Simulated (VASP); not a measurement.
Here is a VASP 6.6.1 calculation.

File POSCAR:

```
C
1.0
    0.0000000000      2.1267565393      3.5617636578
    1.2463400224      0.0000000000      3.5617636578
    1.2463400224      2.1267565393      0.0000000000
C
2
Direct
    0.1667039277      0.8332960723      0.1667039277
    0.8332960723      0.1667039277      0.8332960723
```

Contents of INCAR.step1:

```
SYSTEM = C
ALGO     = Normal         ! electronic algorithm
EDIFF    = 1E-4           ! SCF threshold, eV
ENCUT    = 520            ! plane-wave cutoff, eV
GGA      = PE             ! functional
ISMEAR   = 0              ! smearing method
LASPH    = .TRUE.         ! aspherical terms in the spheres
LCHARG   = .FALSE.        ! write CHGCAR
LREAL    = .FALSE.        ! projectors in reciprocal space
LWAVE    = .TRUE.         ! write WAVECAR
NBANDS   = 11             ! bands
NELM     = 60             ! most SCF steps
PREC     = Accurate       ! precision mode
SIGMA    = 0.05           ! smearing width, eV
```

Contents of INCAR.step2:

```
SYSTEM = C
ALGO     = Normal         ! electronic algorithm
EDIFF    = 1E-6           ! SCF threshold, eV
ENCUT    = 520            ! plane-wave cutoff, eV
ISIF     = 2              ! what is computed and relaxed
ISMEAR   = 0              ! smearing method
ISTART   = 1            
LASPH    = .TRUE.         ! aspherical terms in the spheres
LCHARG   = .TRUE.         ! write CHGCAR
LELF     = .TRUE.         ! ELF
LMIXTAU  = .TRUE.       
LREAL    = .FALSE.        ! projectors in reciprocal space
LVHAR    = .TRUE.       
LWAVE    = .FALSE.        ! write WAVECAR
METAGGA  = R2SCAN         ! meta-GGA
NBANDS   = 11             ! bands
NELM     = 60             ! most SCF steps
PREC     = Accurate       ! precision mode
SIGMA    = 0.05           ! smearing width, eV
```

KPOINTS

```
k-points
0
G
  14 14 14
  0 0 0
```

Potentials or basis: VASP PAW PBE potentials, release 64 (C).

Launch:

```console
$ cat potpaw_PBE.64/C/POTCAR > POTCAR
$ cp INCAR.step1 INCAR
$ mpirun -np 1 vasp_std > vasp.out
$ cp INCAR.step2 INCAR
$ mpirun -np 1 vasp_std > vasp.out
```

Question: What does it give for the pressure?

Answer: -5.1 GPa.

Question: Predict the largest force.

Answer: 0.161 eV/Å.

Forces on the atoms (eV/Å):
```
C    0.000  0.161  0.000
C    0.000 -0.161  0.000
```

Caveat: the cell differs from its parent crystal (strain +0.0150 x Voigt [1, 0, 0, 0, 0, 0]); the stress differs along the axes, from -14 to -0 GPa; the PAW data sets were made with another functional, which shifts forces and pressure a little.

Run time: the r2SCAN single point behind this (2 atoms in its input) took 3.8 min of wall time on one MPI rank of Intel Xeon Platinum 8488C (Sapphire Rapids). The host was shared with other jobs.
